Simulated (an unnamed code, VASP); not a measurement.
Rb2Ag3 in VASP and in the unnamed code

```
Rb Ag
1.0
     5.08227    0.00000    0.00000
    -2.54114    4.40138    0.00000
     0.00000    0.00000    7.08813
Rb Ag
2 3
Cartesian
  0.0000 0.0000 5.2872
  0.0000 0.0000 1.8010
  3.1789 0.0000 3.5441
  -1.5895 2.7530 3.5441
  0.9517 1.6484 3.5441
```

Alike in both runs: task single point; functional PBE; k mesh 6 × 6 × 4; occupations gaussian, width 0.1 eV; no spin polarisation.

```csv
,VASP,unnamed code
version,VASP 6.6.1,unnamed code
potentials or method,"VASP PAW PBE potentials, release 64 (Rb_sv, Ag)","scalar-relativistic, plane waves, PAW"
plane-wave cutoff (eV),520,420
valence electrons in the cell,51,75
```

The unnamed code gave:

* gap on the k mesh at the Fermi level (eV): none
* pressure (GPa): 14.4
* traceless stress, the component that is largest in VASP (GPa): 6.33
* rms of the force components (eV/Å): 2.406

Problem. What did VASP give for the same quantities?

Solution. gap on the k mesh at the Fermi level (eV): none; pressure (GPa): 14.8; traceless stress, the component that is largest in VASP (GPa): 6.55; rms of the force components (eV/Å): 2.480.

Atom by atom the forces differ by 0.074 eV/Å (rms over components). A gap of «none» marks a metal or a gap that the smearing closes. VASP's potentials hold 51 valence electrons a cell and the unnamed code's 75, so a difference there can come from the potentials and not from the codes.

How long it took:

- unnamed code: 2.9 s of wall time on 1 thread of an AMD EPYC 9R45 (Zen 5), started by `dft run input.yaml --threads 1 --pin off --max-ram 2560MiB --backend cpu --events-out ev --progress --plain --runs-dir out`.

Each time is that of a single run on a shared host, so it is rough. A run may also have computed things that aren't shown. The unnamed code was a development build. These times show the scale of the cost.
